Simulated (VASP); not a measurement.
Crystal: Mn.

```
Mn
1.0
     2.93000    0.00000    0.00000
     0.00000    2.93000    0.00000
     0.00000    0.00000    2.93000
Mn
2
Direct
  0.00000 0.00000 0.00000
  0.50000 0.50000 0.50000
```

This isn't the form of Mn at room conditions, which is a 58-atom cubic cell.

Base run:

* Program: VASP 6.6.1
* Functional: PBE
* Potentials or basis: VASP PAW PBE potentials, release 64 (Mn_pv)
* Cutoff: 500 eV
* k mesh: 6 × 6 × 6
* Occupations: fermi-dirac, width 0.1 eV
* Spin: collinear spin, ferromagnetic start
* Starting moments: [3.0, 3.0] μB

Its results: pressure -25.1 GPa; net moment 2.13 μB per cell; site moments Mn +1.08 μB.

Q: The run is repeated on the same cell with these changes: spin from collinear spin, ferromagnetic start to collinear spin; moments at the start from [3.0, 3.0] to [3.0, 0.0]. What comes out?

A: Pressure -10.8 GPa; net moment 2.01 μB per cell; site moments Mn +2.93, -0.94 μB.

Caveats: the cell stands under tension.

Of two timed runs behind this (PBE single point; inputs of 2 atoms), the shorter took 15 s of wall time and the longer 17 s, on one MPI rank of Intel Xeon Platinum 8559C (Emerald Rapids). Launch command: `mpirun -np 1 vasp_std > vasp.out`. The hosts were shared with other jobs, which can slow a run.
